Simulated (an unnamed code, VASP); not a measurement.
Two plane-wave programs on ZnO

The input POSCAR:

```
ZnO
1.0
    3.2353408598      0.0000000000      0.0000000000
   -1.6176704299      2.8018873745      0.0000000000
    0.0000000000      0.0000000000      5.2109518167
Zn O
2 2
Direct
    0.3333333333      0.6666666667     -0.0023477537
    0.6666666667      0.3333333333      0.4976522463
    0.3333333333      0.6666666667      0.3773477537
    0.6666666667      0.3333333333      0.8773477537
```

INCAR.step1

```
  PREC = Accurate
  ENCUT = 1480
  ISMEAR = 0
  SIGMA = 0.01
  LREAL = F
  LASPH = T
  NELM = 120
  NBANDS = 26
  GGA = PE
  ALGO = Normal
  EDIFF = 1E-5
  LWAVE = T
  LCHARG = F
  GGA_COMPAT = F
```

Contents of INCAR.step2:

```
  PREC = Accurate
  ENCUT = 1480
  EDIFF = 1E-6
  ISMEAR = 0
  SIGMA = 0.01
  LREAL = F
  LASPH = T
  NELM = 120
  ALGO = Normal
  ISIF = 2
  LWAVE = F
  LCHARG = T
  METAGGA = R2SCAN
  LMIXTAU = T
  LELF = T
  LVHAR = T
  NBANDS = 26
  ISTART = 1
  GGA_COMPAT = F
```

The input KPOINTS:

```
Automatic mesh
0
Gamma
  6 6 4
```

Input for the unnamed code:

```yaml
crystal:
  lattice:
    - [3.2353408598, 0.0, 0.0]
    - [-1.6176704299, 2.8018873745, 0.0]
    - [0.0, 0.0, 5.2109518167]
  atoms:
    - { symbol: Zn, position: [0.3333333333, 0.6666666667, -0.0023477537] }
    - { symbol: Zn, position: [0.6666666667, 0.3333333333, 0.4976522463] }
    - { symbol: O, position: [0.3333333333, 0.6666666667, 0.3773477537] }
    - { symbol: O, position: [0.6666666667, 0.3333333333, 0.8773477537] }
kpoints:
  mp_grid: { grid: [6, 6, 4] }
hamiltonian:
  xc: r2scan
scf:
  occupations: { method: fixed }
  n_extra_bands: 5
output:
  forces: true
  stress: true
  eigenvalues: true
```

Alike in both runs: task single point; functional r2SCAN; k mesh 6 × 6 × 4; no spin polarisation.

|  | VASP | unnamed code |
| --- | --- | --- |
| version | VASP 6.6.1 | unnamed code |
| potentials or method | VASP PAW PBE potentials, release 64 (Zn, O_h) | plane waves, PAW |
| plane-wave cutoff (eV) | 1480 | 500 |
| occupations | gaussian, width 0.01 eV | fixed |
| valence electrons in the cell | 36 | 36 |

VASP gave:

* gap on the k mesh at the Fermi level (eV): 1.24
* pressure (GPa): 1.0

Question: Estimate the unnamed code's values.

Answer: gap on the k mesh at the Fermi level (eV): 1.24; pressure (GPa): 0.0.

VASP's potentials were made for PBE, not for r2SCAN.

Time and hardware:

|  | unnamed code | VASP |
| --- | --- | --- |
| wall time | 1.4 s | not given |
| run on | 4 threads | 1 core |
| processor | not recorded | Intel Xeon Platinum 8375C (Ice Lake) |
| launch command | `dft run input.yaml --threads 4 --pin off --max-ram 3686MiB --backend cpu --events-out ev --progress --plain --runs-dir out` | `mpirun -np 1 vasp_std > vasp.out` |

Each run was timed once on a host shared with other jobs, which can slow it. A time includes anything else that the run computed. The unnamed code was a development build. These times show the scale of the cost.
